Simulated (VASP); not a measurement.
# Mg3Be (Fm-3m) in VASP: single point with PBE

Aim: the single point of Mg3Be with PBE.

All numbers are computed with VASP 6.6.1; they aren't measurements. Logs are shortened: lines on timing, memory, paths and dates and some standing lists are left out, and cuts for length are marked.

### 1 The cell of the first run

Symmetry: Fm-3m, No. 225, cubic system. The conventional cell has a = 6.668 Å, b = 6.668 Å, c = 6.668 Å, α = 90.00°, β = 90.00°, γ = 90.00°. Within 3.8 Å of Mg (site symmetry -43m) lie 10 Mg at 2.89 to 3.33 Å and 4 Be at 2.89 Å. Mg (site symmetry m-3m) has 8 Mg at 2.89 Å and 6 Be at 3.33 Å within 3.8 Å. Within 3.8 Å of Be (site symmetry m-3m) lie 14 Mg at 2.89 to 3.33 Å.

### 2 Single point, PBE

Contents of INCAR:

```
  PREC = Accurate
  ENCUT = 600
  EDIFF = 1E-6
  ISMEAR = 0
  SIGMA = 0.1
  LREAL = False
  LASPH = True
  NELM = 120
  ALGO = Normal
  ISIF = 2
  LWAVE = False
  LCHARG = True
  GGA = PE
  LELF = True
  LVHAR = True
  NBANDS = 12
  GGA_COMPAT = False
```

Contents of KPOINTS:

```
Automatic mesh
0
Gamma
  12 12 12
```

Contents of POSCAR:

```
Mg3Be
1.0
    0.0000000000      3.3339589448      3.3339589448
    3.3339589448      0.0000000000      3.3339589448
    3.3339589448      3.3339589448      0.0000000000
Mg Be
3 1
Direct
    0.2500000000      0.2500000000      0.2500000000
    0.7500000000      0.7500000000      0.7500000000
    0.5000000000      0.5000000000      0.5000000000
    0.0000000000      0.0000000000      0.0000000000
```

Potentials or basis: VASP PAW PBE potentials, release 64 (Mg, Be).

The run is started by

```sh
> cat potpaw_PBE.64/Mg/POTCAR potpaw_PBE.64/Be/POTCAR > POTCAR
> mpirun -np 1 vasp_std > vasp.out
```

OUTCAR:

```text
PREC = Accurate
   ENCUT = 600
   EDIFF = 1E-6
   ISMEAR = 0
   LREAL = False
   LASPH = True
   NELM = 120
   ISIF = 2
   GGA = PE

 ion  position               nearest neighbor table
   1  0.250  0.250  0.250-   4 2.89   4 2.89   4 2.89   3 2.89   4 2.89   3 2.89   3 2.89   3 2.89
                             2 3.33   2 3.33   2 3.33   2 3.33   2 3.33   2 3.33
   2  0.750  0.750  0.750-   3 2.89   3 2.89   3 2.89   3 2.89   4 2.89   4 2.89   4 2.89   4 2.89
                             1 3.33   1 3.33   1 3.33   1 3.33   1 3.33   1 3.33
   3  0.500  0.500  0.500-   1 2.89   1 2.89   1 2.89   1 2.89   2 2.89   2 2.89   2 2.89   2 2.89

   4  0.000  0.000  0.000-   2 2.89   2 2.89   2 2.89   1 2.89   2 2.89   1 2.89   1 2.89   1 2.89

  LATTYP: Found a face centered cubic cell.
 ALAT       =     6.6679178896

  Lattice vectors:

 A1 = (   0.0000000000,   3.3339589448,   3.3339589448)
 A2 = (   3.3339589448,   0.0000000000,   3.3339589448)
 A3 = (   3.3339589448,   3.3339589448,   0.0000000000)

Analysis of symmetry for initial positions (statically):
=====================================================================
 Subroutine PRICEL returns:
 Original cell was already a primitive cell.

 Routine SETGRP: Setting up the symmetry group for a
 face centered cubic supercell.

 Subroutine GETGRP returns: Found 48 space group operations
 (whereof 48 operations were pure point group operations)
 out of a pool of 48 trial point group operations.

The static configuration has the point symmetry O_h .

Analysis of symmetry for dynamics (positions and initial velocities):
=====================================================================
 Subroutine PRICEL returns:
 Original cell was already a primitive cell.

 Routine SETGRP: Setting up the symmetry group for a
 face centered cubic supercell.

 Subroutine GETGRP returns: Found 48 space group operations
 (whereof 48 operations were pure point group operations)
 out of a pool of 48 trial point group operations.

The dynamic configuration has the point symmetry O_h .

 Subroutine INISYM returns: Found 48 space group operations
 (whereof 48 operations are pure point group operations),
 and found     1 'primitive' translations

----------------------------------------------------------------------------------------

                                     Primitive cell

  volume of cell :      74.1158

  direct lattice vectors                    reciprocal lattice vectors
     0.000000000  3.333958945  3.333958945    -0.149971853  0.149971853  0.149971853
     3.333958945  0.000000000  3.333958945     0.149971853 -0.149971853  0.149971853
     3.333958945  3.333958945  0.000000000     0.149971853  0.149971853 -0.149971853

  length of vectors
     4.714929956  4.714929956  4.714929956     0.259758869  0.259758869  0.259758869

  position of ions in fractional coordinates (direct lattice)
     0.250000000  0.250000000  0.250000000
     0.750000000  0.750000000  0.750000000
     0.500000000  0.500000000  0.500000000
     0.000000000  0.000000000  0.000000000

  ion indices of the primitive-cell ions
   primitive index   ion index
                 1           1
                 2           2
                 3           3
                 4           4

----------------------------------------------------------------------------------------

 KPOINTS: Automatic mesh

Automatic generation of k-mesh.
 Grid dimensions read from file:
 generate k-points for:   12   12   12

 Generating k-lattice:

  Cartesian coordinates                     Fractional coordinates (reciprocal lattice)
    -0.012497654  0.012497654  0.012497654     0.083333333  0.000000000  0.000000000
     0.012497654 -0.012497654  0.012497654     0.000000000  0.083333333  0.000000000
     0.012497654  0.012497654 -0.012497654     0.000000000  0.000000000  0.083333333

  Length of vectors
     0.021646572  0.021646572  0.021646572

  Shift w.r.t. Gamma in fractional coordinates (k-lattice)
     0.000000000  0.000000000  0.000000000

 Subroutine IBZKPT returns following result:
 ===========================================

 Found     72 irreducible k-points:

 Following reciprocal coordinates:
            Coordinates               Weight
  0.000000  0.000000  0.000000      1.000000
  0.083333  0.000000  0.000000      8.000000
  0.166667  0.000000  0.000000      8.000000
  0.250000  0.000000  0.000000      8.000000
  0.333333  0.000000  0.000000      8.000000
  0.416667  0.000000  0.000000      8.000000
[... 16 lines left out ...]
  0.500000  0.166667  0.000000     24.000000
 -0.416667  0.166667  0.000000     24.000000
 [... further k-points ...]
   k-points           NKPTS =     72   k-points in BZ     NKDIM =     72   number of bands    NBANDS=     12
   number of dos      NEDOS =    301   number of ions     NIONS =      4
   total plane-waves  NPLWV =  64000
   dimension x,y,z NGX =    40 NGY =   40 NGZ =   40
   dimension x,y,z NGXF=    80 NGYF=   80 NGZF=   80
   ions per type =               3   1
   NGX,Y,Z   is equivalent  to a cutoff of  14.10, 14.10, 14.10 a.u.
   NGXF,Y,Z  is equivalent  to a cutoff of  28.21, 28.21, 28.21 a.u.
 SYSTEM =  unknown system
   PREC   = accura    normal or accurate (medium, high low for compatibility)
   ISTART =      0    job   : 0-new  1-cont  2-samecut
   ICHARG =      2    charge: 1-file 2-atom 10-const
   ISPIN  =      1    spin polarized calculation?
   LNONCOLLINEAR =      F non collinear calculations
   LSORBIT =      F    spin-orbit coupling
   LASPH  =      T    aspherical Exc in radial PAW
   ENCUT  =  600.0 eV  44.10 Ry    6.64 a.u.   9.42  9.42  9.42*2*pi/ulx,y,z
   NELM   =    120;   NELMIN=  2; NELMDL= -5     # of ELM steps
   EDIFF  = 0.1E-05   stopping-criterion for ELM
   LREAL  =      F    real-space projection
   EDIFFG = 0.1E-04   stopping-criterion for IOM
   NSW    =      0    number of steps for IOM
   IBRION =     -1    ionic relax: 0-MD 1-quasi-New 2-CG
   NFREE  =      0    steps in history (QN), initial steepest desc. (CG)
   ISIF   =      2    stress and relaxation
   ISYM   =      2    0-nonsym 1-usesym 2-fastsym
   POTIM  = 0.5000    time-step for ionic-motion
   TEBEG  =    0.0;   TEEND  =   0.0 temperature during run
   PSTRESS=    0.0 pullay stress
   NELECT =       8.0000    total number of electrons
   NUPDOWN=      -1.0000    fix difference up-down
   EMIN   =  10.00;   EMAX   =-10.00  energy-range for DOS
   EFERMI =   0.00;   METHOD = LEGACY
   ISMEAR =     0;   SIGMA  =   0.10  broadening in eV -4-tet -1-fermi 0-gaus
   EFERMI_NEDOS =   21; number of points for ismear=-14 and -15
   IALGO  =     38    algorithm
   IMIX   =      4    mixing-type and parameters
     AMIX     =   0.40;   BMIX     =  1.00
     AMIX_MAG =   1.60;   BMIX_MAG =  1.00
  volume/ion in A,a.u.               =      18.53       125.04
  Fermi-wavevector in a.u.,A,eV,Ry     =   0.779473  1.472991  8.266609  0.607579
  Thomas-Fermi vector in A             =   1.882585
   LORBIT       =      0    0 simple, 1 ext, 2 COOP (PROOUT), +10 PAW based schemes
   GGA     = PE    functional components
   LHFCALC =     F    Hartree Fock is set to
   AEXX    =    0.0000 exact exchange contribution
   IVDW    =     0    specifies the selected vdW correction
   LEPSILON=     F    determine dielectric tensor
   LRPA    =     F    only Hartree local field effects (RPA)
 non-spin polarized calculation
 Gauss-broadening in eV      SIGMA  =   0.10
  energy-cutoff  :      600.00
  volume of cell :       74.12
 maximum number of plane-waves:      2497
 NGX is ok and might be reduce to    40

 number of electron       8.0000000 magnetization

 Free energy of the ion-electron system (eV)
  ---------------------------------------------------
  ext. energy  EPLUGINS =         0.00000000
  ---------------------------------------------------
  free energy    TOTEN  =        -7.10940701 eV

  energy without entropy =       -7.10161083  energy(sigma->0) =       -7.10550892

 E-fermi :   3.3463     XC(G=0):  -8.9146

 val. band max:        3.3413647803   @ k =   0.4167   0.0000   0.0000
 cond. band min:       3.3512101340   @ k =   0.5000   0.0000   0.0000
 fundamental gap:      0.0098453536
 Fermi energy:         3.3463290390

 k-point     1 :       0.0000    0.0000    0.0000
  band No.  band energies     occupation
      1      -4.3710      2.00000
      2       3.9752      0.00000
      3       3.9752      0.00000
      4       3.9752      0.00000
      5       5.1209      0.00000
      6       5.1209      0.00000
      7       5.1209      0.00000
      8       6.1988      0.00000
      9       7.4566      0.00000
     10       7.4566      0.00000
     11       7.4566      0.00000
     12       8.0413      0.00000

 k-point     2 :       0.0833    0.0000    0.0000
  band No.  band energies     occupation
      1      -4.3030      2.00000
      2       3.2387      1.87188
      3       3.8388      0.00000
      4       3.8388      0.00000
      5       5.3495      0.00000
      6       5.3647      0.00000
      7       5.3647      0.00000
      8       6.5330      0.00000
      9       6.8079      0.00000
     10       6.8079      0.00000
     11       7.3415      0.00000
     12       8.4059      0.00000

 k-point     3 :       0.1667    0.0000    0.0000
  band No.  band energies     occupation
      1      -4.0993      2.00000
      2       2.0801      2.00000
      3       3.6114      0.00018
      4       3.6114      0.00018
      5       5.3172      0.00000
      6       5.7159      0.00000
      7       5.7159      0.00000
      8       6.2632      0.00000
      9       6.2632      0.00000
     10       6.9164      0.00000
     11       7.4213      0.00000
     12       9.4193      0.00000

 k-point     4 :       0.2500    0.0000    0.0000
  band No.  band energies     occupation
      1      -3.7608      2.00000
      2       0.9304      2.00000
      3       3.4396      0.18719
      4       3.4396      0.18719
      5       5.2142      0.00000
      6       5.2363      0.00000
      7       5.2363      0.00000
      8       6.5516      0.00000
      9       6.8525      0.00000
     10       6.8525      0.00000
     11       8.2058      0.00000
     12      10.8212      0.00000

 k-point     5 :       0.3333    0.0000    0.0000
  band No.  band energies     occupation
      1      -3.2893      2.00000
      2      -0.1399      2.00000
      3       3.3539      0.91440
      4       3.3539      0.91440
      5       4.7259      0.00000
      6       4.7259      0.00000
      7       5.1644      0.00000
      8       6.1675      0.00000
      9       7.7508      0.00000
     10       7.7508      0.00000
     11       9.0325      0.00000
     12      12.1983      0.00000
[... 228 lines left out ...]
      1      -3.3788      2.00000
      2       0.7765      2.00000
      3       2.3745      2.00000
      4       2.6789      2.00000
      5       3.5149      0.01715
      6       5.1063      0.00000
      7       6.5280      0.00000
      8       6.8615      0.00000
      9       7.6342      0.00000
     10       8.6519      0.00000
     11       9.3102      0.00000
     12      10.7380      0.00000

 k-point    22 :       0.4167    0.1667    0.0000
  band No.  band energies     occupation
      1      -2.8650      2.00000
      2      -0.2483      2.00000
      3       2.2309      2.00000
      4       2.3533      2.00000
      5       3.4449      0.16314
      6       6.0112      0.00000
      7       6.0262      0.00000
      8       6.7428      0.00000
      9       7.4651      0.00000
     10       9.4892      0.00000
     11      10.0495      0.00000
     12      11.3427      0.00000

 k-point    23 :       0.5000    0.1667    0.0000
  band No.  band energies     occupation
      1      -2.2224      2.00000
      2      -1.1714      2.00000
      3       1.8565      2.00000
      4       2.4545      2.00000
      5       3.5321      0.00861
      6       5.6314      0.00000
      7       6.4714      0.00000
      8       7.1902      0.00000
      9       7.4355      0.00000
     10       9.5258      0.00000
     11      10.0674      0.00000
     12      11.1917      0.00000

 k-point    24 :      -0.4167    0.1667    0.0000
  band No.  band energies     occupation
      1      -1.9808      2.00000
      2      -1.4532      2.00000
      3       1.5925      2.00000
      4       2.6764      2.00000
      5       3.7528      0.00000
      6       5.3557      0.00000
      7       6.3538      0.00000
      8       7.5444      0.00000
      9       8.3329      0.00000
     10       8.4672      0.00000
     11       9.2065      0.00000
     12      12.2342      0.00000

 [... further k-points ...]
[... 5 lines left out ...]
  --------------------------------------------------------------------------------------
  -------------------------------------------------------------------------------------
  Total       -0.0672720     -0.0672720     -0.0672720     -0.0000000      0.0000000     -0.0000000
  in kB       -1.4542328     -1.4542328     -1.4542328     -0.0000000      0.0000000     -0.0000000
  external PRESSURE =      -1.4542328 kB  Pullay stress =       0.0000000 kB

 VOLUME and BASIS-vectors are now :
 -----------------------------------------------------------------------------
  energy-cutoff  :      600.00
  volume of cell :       74.12
      direct lattice vectors                 reciprocal lattice vectors
     0.000000000  3.333958945  3.333958945    -0.149971853  0.149971853  0.149971853
     3.333958945  0.000000000  3.333958945     0.149971853 -0.149971853  0.149971853
     3.333958945  3.333958945  0.000000000     0.149971853  0.149971853 -0.149971853

 POSITION                                       TOTAL-FORCE (eV/Angst)
 -----------------------------------------------------------------------------------
      1.66698      1.66698      1.66698        -0.000000     -0.000000     -0.000000
      5.00094      5.00094      5.00094        -0.000000     -0.000000      0.000000
      3.33396      3.33396      3.33396         0.000000      0.000000      0.000000
      0.00000      0.00000      0.00000         0.000000      0.000000      0.000000
 -----------------------------------------------------------------------------------
    total drift:                                0.000000      0.000000     -0.000000

  FREE ENERGIE OF THE ION-ELECTRON SYSTEM (eV)
  ---------------------------------------------------
  free  energy   TOTEN  =        -7.1094070141 eV

  energy  without entropy=       -7.1016108325  energy(sigma->0) =       -7.10550892
```

It took 39 s on 1 thread of Intel Xeon 8481C, shared host; peak memory 0.28 GiB.

What came out:

- Free energy: -7.1094 eV
- Pressure: -0.1 GPa
- Band gap on the k mesh: zero (bands 4 and 5 overlap by 1.86 eV)
